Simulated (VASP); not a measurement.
# CsIr2 (I4/mmm) in VASP: single point with PBE

Aim: the single point of CsIr2 with PBE.

Program: VASP 6.6.1. These are calculated values, not measurements. Logs are shortened: lines on timing, memory, paths and dates and some standing lists are left out, and cuts for length are marked.

## 1. The cell of the first run

The structure is tetragonal, space group I4/mmm (No. 139). The conventional cell has a = 3.468 Å, b = 3.468 Å, c = 12.978 Å, α = 90.00°, β = 90.00°, γ = 90.00°. Within 4.6 Å of Cs (site symmetry 4/mmm) lie 4 Cs at 3.47 Å and 10 Ir at 3.57 to 3.81 Å. Within 3.3 Å of Ir (site symmetry 4mm) lie 4 Ir at 2.54 Å.

## 2. Single point, PBE

File INCAR:

```
ALGO = Fast
EDIFF = 1E-7
ENCUT = 520
GGA = PE
ISIF = 2
ISMEAR = 0
LASPH = T
LCHARG = T
LELF = T
LREAL = F
LVHAR = T
LWAVE = F
NBANDS = 20
NELM = 60
PREC = Accurate
SIGMA = 0.1
```

File KPOINTS:

```
k-points
0
Gamma
  18 18 18
```

File POSCAR:

```
CsIr2
1.0
   -1.7341176969      1.7341176969      6.4891285570
    1.7341176969     -1.7341176969      6.4891285570
    1.7341176969      1.7341176969     -6.4891285570
Cs Ir
1 2
Direct
    0.0000000000      0.0000000000      0.0000000000
    0.7250117877      0.7250117877      0.0000000000
    0.2749882123      0.2749882123      0.0000000000
```

Potentials or basis: VASP PAW PBE potentials, release 64 (Cs_sv, Ir).

Run with:

```
$ cat potpaw_PBE.64/Cs_sv/POTCAR potpaw_PBE.64/Ir/POTCAR > POTCAR
$ mpirun -np 1 vasp_std > vasp.out
```

OUTCAR:

```text
EDIFF = 1E-7
   ENCUT = 520
   GGA = PE
   ISIF = 2
   ISMEAR = 0
   LASPH = T
   LREAL = F
   NELM = 60
   PREC = Accurate

 ion  position               nearest neighbor table
   1  0.000  0.000  0.000-
   2  0.725  0.725  0.000-   3 2.54   3 2.54   3 2.54   3 2.54
   3  0.275  0.275  0.000-   2 2.54   2 2.54   2 2.54   2 2.54

  LATTYP: Found a body centered tetragonal cell.
 ALAT       =     3.4682353938
 C/A-ratio  =     3.7420346777

  Lattice vectors:

 A1 = (  -1.7341176969,   1.7341176969,   6.4891285570)
 A2 = (   1.7341176969,  -1.7341176969,   6.4891285570)
 A3 = (   1.7341176969,   1.7341176969,  -6.4891285570)

Analysis of symmetry for initial positions (statically):
=====================================================================
 Subroutine PRICEL returns:
 Original cell was already a primitive cell.

 Routine SETGRP: Setting up the symmetry group for a
 body centered tetragonal supercell.

 Subroutine GETGRP returns: Found 16 space group operations
 (whereof 16 operations were pure point group operations)
 out of a pool of 16 trial point group operations.

The static configuration has the point symmetry D_4h.

Analysis of symmetry for dynamics (positions and initial velocities):
=====================================================================
 Subroutine PRICEL returns:
 Original cell was already a primitive cell.

 Routine SETGRP: Setting up the symmetry group for a
 body centered tetragonal supercell.

 Subroutine GETGRP returns: Found 16 space group operations
 (whereof 16 operations were pure point group operations)
 out of a pool of 16 trial point group operations.

The dynamic configuration has the point symmetry D_4h.

 Subroutine INISYM returns: Found 16 space group operations
 (whereof 16 operations are pure point group operations),
 and found     1 'primitive' translations

----------------------------------------------------------------------------------------

                                     Primitive cell

  volume of cell :      78.0555

  direct lattice vectors                    reciprocal lattice vectors
    -1.734117697  1.734117697  6.489128557     0.000000000  0.288331064  0.077051949
     1.734117697 -1.734117697  6.489128557     0.288331064  0.000000000  0.077051949
     1.734117697  1.734117697 -6.489128557     0.288331064  0.288331064  0.000000000

  length of vectors
     6.937082802  6.937082802  6.937082802     0.298448999  0.298448999  0.407761701

  position of ions in fractional coordinates (direct lattice)
     0.000000000  0.000000000  0.000000000
     0.725011788  0.725011788  0.000000000
     0.274988212  0.274988212  0.000000000

  ion indices of the primitive-cell ions
   primitive index   ion index
                 1           1
                 2           2
                 3           3

----------------------------------------------------------------------------------------

 KPOINTS: k-points

Automatic generation of k-mesh.
 Grid dimensions read from file:
 generate k-points for:   18   18   18

 Generating k-lattice:

  Cartesian coordinates                     Fractional coordinates (reciprocal lattice)
     0.000000000  0.016018392  0.004280664     0.055555556 -0.000000000  0.000000000
     0.016018392  0.000000000  0.004280664    -0.000000000  0.055555556  0.000000000
     0.016018392  0.016018392  0.000000000     0.000000000  0.000000000  0.055555556

  Length of vectors
     0.016580500  0.016580500  0.022653428

  Shift w.r.t. Gamma in fractional coordinates (k-lattice)
     0.000000000  0.000000000  0.000000000

 Subroutine IBZKPT returns following result:
 ===========================================

 Found    480 irreducible k-points:

 Following reciprocal coordinates:
            Coordinates               Weight
  0.000000  0.000000  0.000000      1.000000
  0.055556  0.000000 -0.000000      8.000000
  0.111111  0.000000 -0.000000      8.000000
  0.166667  0.000000 -0.000000      8.000000
  0.222222  0.000000  0.000000      8.000000
  0.277778  0.000000  0.000000      8.000000
[... 16 lines left out ...]
 -0.277778  0.055556  0.000000     16.000000
 -0.222222  0.055556 -0.000000     16.000000
 [... further k-points ...]
   k-points           NKPTS =    480   k-points in BZ     NKDIM =    480   number of bands    NBANDS=     20
   number of dos      NEDOS =    301   number of ions     NIONS =      3
   total plane-waves  NPLWV = 157464
   dimension x,y,z NGX =    54 NGY =   54 NGZ =   54
   dimension x,y,z NGXF=   108 NGYF=  108 NGZF=  108
   ions per type =               1   2
   NGX,Y,Z   is equivalent  to a cutoff of  12.94, 12.94, 12.94 a.u.
   NGXF,Y,Z  is equivalent  to a cutoff of  25.88, 25.88, 25.88 a.u.
 SYSTEM =  unknown system
   PREC   = accura    normal or accurate (medium, high low for compatibility)
   ISTART =      0    job   : 0-new  1-cont  2-samecut
   ICHARG =      2    charge: 1-file 2-atom 10-const
   ISPIN  =      1    spin polarized calculation?
   LNONCOLLINEAR =      F non collinear calculations
   LSORBIT =      F    spin-orbit coupling
   LASPH  =      T    aspherical Exc in radial PAW
   ENCUT  =  520.0 eV  38.22 Ry    6.18 a.u.  12.90 12.90 12.90*2*pi/ulx,y,z
   NELM   =     60;   NELMIN=  2; NELMDL= -5     # of ELM steps
   EDIFF  = 0.1E-06   stopping-criterion for ELM
   LREAL  =      F    real-space projection
   EDIFFG = 0.1E-05   stopping-criterion for IOM
   NSW    =      0    number of steps for IOM
   IBRION =     -1    ionic relax: 0-MD 1-quasi-New 2-CG
   NFREE  =      0    steps in history (QN), initial steepest desc. (CG)
   ISIF   =      2    stress and relaxation
   ISYM   =      2    0-nonsym 1-usesym 2-fastsym
   POTIM  = 0.5000    time-step for ionic-motion
   TEBEG  =    0.0;   TEEND  =   0.0 temperature during run
   PSTRESS=    0.0 pullay stress
   NELECT =      27.0000    total number of electrons
   NUPDOWN=      -1.0000    fix difference up-down
   EMIN   =  10.00;   EMAX   =-10.00  energy-range for DOS
   EFERMI =   0.00;   METHOD = LEGACY
   ISMEAR =     0;   SIGMA  =   0.10  broadening in eV -4-tet -1-fermi 0-gaus
   EFERMI_NEDOS =   21; number of points for ismear=-14 and -15
   IALGO  =     68    algorithm
   IMIX   =      4    mixing-type and parameters
     AMIX     =   0.40;   BMIX     =  1.00
     AMIX_MAG =   1.60;   BMIX_MAG =  1.00
  volume/ion in A,a.u.               =      26.02       175.58
  Fermi-wavevector in a.u.,A,eV,Ry     =   1.149198  2.171670 17.968621  1.320656
  Thomas-Fermi vector in A             =   2.285869
   LORBIT       =      0    0 simple, 1 ext, 2 COOP (PROOUT), +10 PAW based schemes
   GGA     = PE    functional components
   LHFCALC =     F    Hartree Fock is set to
   AEXX    =    0.0000 exact exchange contribution
   IVDW    =     0    specifies the selected vdW correction
   LEPSILON=     F    determine dielectric tensor
   LRPA    =     F    only Hartree local field effects (RPA)
 non-spin polarized calculation
 RMM-DIIS sequential band-by-band and
 Gauss-broadening in eV      SIGMA  =   0.10
  energy-cutoff  :      520.00
  volume of cell :       78.06
 maximum number of plane-waves:      2132
 NGX is ok and might be reduce to    54

 number of electron      27.0000000 magnetization

 Free energy of the ion-electron system (eV)
  ---------------------------------------------------
  ext. energy  EPLUGINS =         0.00000000
  ---------------------------------------------------
  free energy    TOTEN  =       -16.48963227 eV

  energy without entropy =      -16.48001428  energy(sigma->0) =      -16.48482327

 E-fermi :   4.6429     XC(G=0): -10.4155

 val. band max:        4.6341426205   @ k =  -0.2222   0.2778   0.0556
 cond. band min:       4.6459653568   @ k =  -0.3889   0.4444   0.2222
 fundamental gap:      0.0118227363
 Fermi energy:         4.6428601461

 k-point     1 :       0.0000    0.0000    0.0000
  band No.  band energies     occupation
      1     -18.1282      2.00000
      2      -4.9731      2.00000
      3      -3.5787      2.00000
      4      -3.5787      2.00000
      5      -2.7333      2.00000
      6      -1.1947      2.00000
[... 12 lines left out ...]
     19      10.8271      0.00000
     20      10.8271      0.00000

 k-point     2 :       0.0556    0.0000   -0.0000
  band No.  band energies     occupation
      1     -18.1172      2.00000
      2      -4.9628      2.00000
      3      -3.6943      2.00000
      4      -3.5696      2.00000
      5      -2.6665      2.00000
      6      -1.1538      2.00000
[... 12 lines left out ...]
     19      10.6463      0.00000
     20      10.9568      0.00000

 k-point     3 :       0.1111    0.0000   -0.0000
  band No.  band energies     occupation
      1     -18.0854      2.00000
      2      -4.9321      2.00000
      3      -4.0009      2.00000
      4      -3.5433      2.00000
      5      -2.4811      2.00000
      6      -1.0339      2.00000
[... 12 lines left out ...]
     19      10.1849      0.00000
     20      11.2906      0.00000

 k-point     4 :       0.1667    0.0000   -0.0000
  band No.  band energies     occupation
      1     -18.0359      2.00000
      2      -4.8818      2.00000
      3      -4.4220      2.00000
      4      -3.5024      2.00000
      5      -2.1970      2.00000
      6      -0.8448      2.00000
[... 12 lines left out ...]
     19       9.5684      0.00000
     20      11.7183      0.00000

 k-point     5 :       0.2222    0.0000    0.0000
  band No.  band energies     occupation
      1     -17.9737      2.00000
      2      -4.8929      2.00000
      3      -4.8076      2.00000
      4      -3.4511      2.00000
      5      -1.8333      2.00000
      6      -0.6062      2.00000
[... 12 lines left out ...]
     19       9.0945      0.00000
     20      12.1944      0.00000

 k-point     6 :       0.2778    0.0000    0.0000
  band No.  band energies     occupation
      1     -17.9059      2.00000
      2      -5.3373      2.00000
      3      -4.7336      2.00000
      4      -3.3952      2.00000
      5      -1.4192      2.00000
      6      -0.3535      2.00000
[... 12 lines left out ...]
     19       9.7703      0.00000
     20      11.8526      0.00000

 k-point     7 :       0.3333   -0.0000    0.0000
  band No.  band energies     occupation
      1     -17.8403      2.00000
      2      -5.7274      2.00000
      3      -4.6534      2.00000
      4      -3.3413      2.00000
      5      -0.9992      2.00000
      6      -0.1431      2.00000
[... 12 lines left out ...]
     19       9.9797      0.00000
     20      11.8112      0.00000
[... 277 lines left out ...]
 k-point    20 :      -0.4444    0.0556   -0.0000
  band No.  band energies     occupation
      1     -17.7386      2.00000
      2      -6.2028      2.00000
      3      -4.5197      2.00000
      4      -3.3657      2.00000
      5      -0.3349      2.00000
      6      -0.0273      2.00000
[... 12 lines left out ...]
     19       9.3894      0.00000
     20      10.9746      0.00000

 k-point    21 :      -0.3889    0.0556   -0.0000
  band No.  band energies     occupation
      1     -17.7750      2.00000
      2      -6.0145      2.00000
      3      -4.5654      2.00000
      4      -3.3968      2.00000
      5      -0.6139      2.00000
      6      -0.0036      2.00000
[... 12 lines left out ...]
     19       9.6749      0.00000
     20      11.1674      0.00000

 k-point    22 :      -0.3333    0.0556   -0.0000
  band No.  band energies     occupation
      1     -17.8298      2.00000
      2      -5.7148      2.00000
      3      -4.6331      2.00000
      4      -3.4435      2.00000
      5      -0.9829      2.00000
      6      -0.1004      2.00000
[... 12 lines left out ...]
     19       9.8897      0.00000
     20      11.4578      0.00000

 k-point    23 :      -0.2778    0.0556    0.0000
  band No.  band energies     occupation
      1     -17.8953      2.00000
      2      -5.3251      2.00000
      3      -4.7112      2.00000
      4      -3.4995      2.00000
      5      -1.3996      2.00000
      6      -0.3075      2.00000
[... 12 lines left out ...]
     19       9.7404      0.00000
     20      11.8602      0.00000

 k-point    24 :      -0.2222    0.0556   -0.0000
  band No.  band energies     occupation
      1     -17.9631      2.00000
      2      -4.8790      2.00000
      3      -4.7867      2.00000
      4      -3.5579      2.00000
      5      -1.8080      2.00000
      6      -0.5611      2.00000
[... 12 lines left out ...]
     19       9.1048      0.00000
     20      11.8746      0.00000

 [... further k-points ...]

------------------------ aborting loop because EDIFF is reached ----------------------------------------

  FORCE on cell =-STRESS in cart. coord.  units (eV):
  Direction    XX          YY          ZZ          XY          YZ          ZX
  --------------------------------------------------------------------------------------
  -------------------------------------------------------------------------------------
  Total        0.1094558      0.1094558      0.0824162      0.0000000     -0.0000000      0.0000000
  in kB        2.2467042      2.2467042      1.6916858      0.0000000     -0.0000000      0.0000000
  external PRESSURE =       2.0616981 kB  Pullay stress =       0.0000000 kB

 VOLUME and BASIS-vectors are now :
 -----------------------------------------------------------------------------
  energy-cutoff  :      520.00
  volume of cell :       78.06
      direct lattice vectors                 reciprocal lattice vectors
    -1.734117697  1.734117697  6.489128557     0.000000000  0.288331064  0.077051949
     1.734117697 -1.734117697  6.489128557     0.288331064  0.000000000  0.077051949
     1.734117697  1.734117697 -6.489128557     0.288331064  0.288331064  0.000000000

 POSITION                                       TOTAL-FORCE (eV/Angst)
 -----------------------------------------------------------------------------------
      0.00000      0.00000      0.00000         0.000000      0.000000     -0.000000
      0.00000      0.00000      9.40939         0.000000      0.000000     -0.044464
      0.00000      0.00000      3.56887        -0.000000     -0.000000      0.044464
 -----------------------------------------------------------------------------------
    total drift:                                0.000000      0.000000     -0.000000

  FREE ENERGIE OF THE ION-ELECTRON SYSTEM (eV)
  ---------------------------------------------------
  free  energy   TOTEN  =       -16.4896322719 eV

  energy  without entropy=      -16.4800142768  energy(sigma->0) =      -16.48482327
```

Run time: 32 min. Hardware: 1 thread of Intel Xeon 6975P-C (Granite Rapids), shared host; peak memory 0.95 GiB.

What came out:

```yaml
Free_energy: -16.4896 eV
Pressure: 0.2 GPa
Largest_force: 0.044 eV/Å
Band_gap_on_the_k_mesh: zero (an odd number of electrons rules out a gap without spin polarisation)
```

Forces in eV/Å, atoms in the order of the input:
```
Cs   0.000  0.000  0.000
Ir   0.000  0.000 -0.044
Ir   0.000  0.000  0.044
```

Caveat: spin-orbit coupling is left out, which moves the levels of the heavy elements.
